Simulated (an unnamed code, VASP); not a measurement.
# TaSi14Ni16 in VASP and in the unnamed code

```
Si Ta Ni
1.0
    -5.13841    3.39706    5.59850
     5.13841   -3.39706    5.59850
     5.13841    3.39706   -5.59850
Si Ta Ni
14 1 16
Direct
  0.16485 0.20458 0.78657
  0.16192 0.71580 0.27006
  0.67140 0.20302 0.29267
  0.33261 0.30009 0.22226
  0.82980 0.30504 0.71927
  0.83404 0.80366 0.19741
  0.32999 0.11664 0.53128
  0.33312 0.61797 0.04659
  0.82600 0.11454 0.03060
  0.82625 0.62145 0.53757
  0.16795 0.38397 0.47086
  0.17081 0.88516 0.95858
  0.66290 0.36546 0.96005
  0.67049 0.88333 0.46848
  0.35274 0.74870 0.69610
  0.46174 0.08745 0.87541
  0.46810 0.60485 0.39062
  0.97168 0.10296 0.38242
  0.97330 0.60492 0.88233
  0.03373 0.40772 0.13088
  0.02862 0.89932 0.61064
  0.52454 0.40813 0.62622
  0.53635 0.90143 0.12536
  0.03432 0.41939 0.63447
  0.02924 0.92221 0.12184
  0.52805 0.40070 0.13763
  0.53294 0.92473 0.62697
  0.47391 0.09523 0.37257
  0.50057 0.57455 0.92061
  0.96859 0.09458 0.86998
  0.93885 0.59083 0.34450
```

Alike in both runs: task single point; functional PBEsol; k mesh 3 × 2 × 3; occupations methfessel-paxton of order 1, width 0.1 eV; no spin polarisation.

|  | VASP | unnamed code |
| --- | --- | --- |
| version | VASP 6.6.1 | unnamed code |
| potentials or method | VASP PAW PBE potentials, release 64 (Si, Ta_pv, Ni) | plane-wave PAW DFT |
| plane-wave cutoff (eV) | 520 | 420 |
| valence electrons in the cell | 227 | 357 |

|  | VASP | unnamed code | unnamed code less VASP |
| --- | --- | --- | --- |
| rms of the force components (eV/Å) | 0.037 | 0.038 | +0.0013 |

VASP's potentials were made for PBE, not for PBEsol, and the unnamed code warns of the same on its side. The functional is the same, so the differences come from potentials, cutoffs and numerics. VASP's potentials hold 227 valence electrons a cell and the unnamed code's 357, so a difference there can come from the potentials and not from the codes.

The k mesh is coarse, so the values compare programs but aren't converged. Neither program's run includes spin-orbit coupling.

Time and hardware:

|  | VASP | unnamed code |
| --- | --- | --- |
| wall time | not given | 23 s |
| run on | 1 core | 8 threads |
| processor | Intel Xeon 8259CL | Arm Neoverse V2 |
| launch command | `mpirun -np 1 vasp_std > vasp.out` | `dft run input.yaml --threads 8 --pin off --max-ram 19783MiB --backend cpu --events-out ev --progress --plain --runs-dir out` |

Each run was timed once on a shared host, so it is rough. A run may also have computed things that aren't shown. The unnamed code was a development build.
